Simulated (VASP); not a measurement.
A run of VASP 6.6.1 is set up as follows.

Contents of INCAR:

```
  PREC = Accurate
  ENCUT = 600
  EDIFF = 1E-7
  ISMEAR = 0
  SIGMA = 0.01
  LREAL = F
  LASPH = T
  NELM = 120
  ALGO = Normal
  ISIF = 3
  LWAVE = F
  LCHARG = F
  GGA = PE
  IBRION = 2
  NSW = 80
  EDIFFG = -0.03
  GGA_COMPAT = F
  NELMIN = 4
```

File KPOINTS:

```
Automatic mesh
0
Gamma
  11 11 6
```

File POSCAR:

```
BN
1.0
    2.3800000000      0.0000000000      0.0000000000
   -1.1900000000      2.0611404610      0.0000000000
    0.0000000000      0.0000000000      3.8080000000
B N
2 2
Direct
    0.0000000000      0.0000000000      0.0000000000
    0.0000000000      0.0000000000      0.5000000000
    0.3333333333      0.6666666667      0.2500000000
    0.6666666667      0.3333333333      0.7500000000
```

Potentials or basis: VASP PAW PBE potentials, release 64 (B, N).

The run is started by

```bash
$ cat potpaw_PBE.64/B/POTCAR potpaw_PBE.64/N/POTCAR > POTCAR
$ mpirun -np 1 vasp_std > vasp.out
```

Task: What does it give for the relaxed volume?

Result: 5.45 Å³/atom.

Task: What does it give for the space group after relaxing (to 0.1 Å)?

Result: P6_3/mmc (No. 194).

Task: Predict the relaxed cell.

Result: a = 2.501 Å, b = 2.501 Å, c = 4.023 Å, α = 90.00°, β = 90.00°, γ = 120.00°.

Step by step:
```tsv
step	energy change (eV)	largest force (eV/Å)	pressure (GPa)	volume (Å³)
1	0.0000	0.0000	76.36	18.68
2	-0.0993	0.0000	-42.46	25.36
3	-0.6504	0.0000	-1.14	21.82
4	-0.6507	0.0000	-0.01	21.75
5	-0.6505	0.0000	1.10	21.69
6	-0.6511	0.0000	0.86	21.71
7	-0.6513	0.0000	0.94	21.70
8	-0.6514	0.0000	-0.51	21.79
```

Caveat: the volume moved by over 15 % at a fixed basis, so the end points are rough.

Timing: the PBE cell relaxation behind this (4 atoms in its input) took 84 s of wall time on one MPI rank of Intel Xeon (Emerald Rapids). The host was shared, so the time is rough.
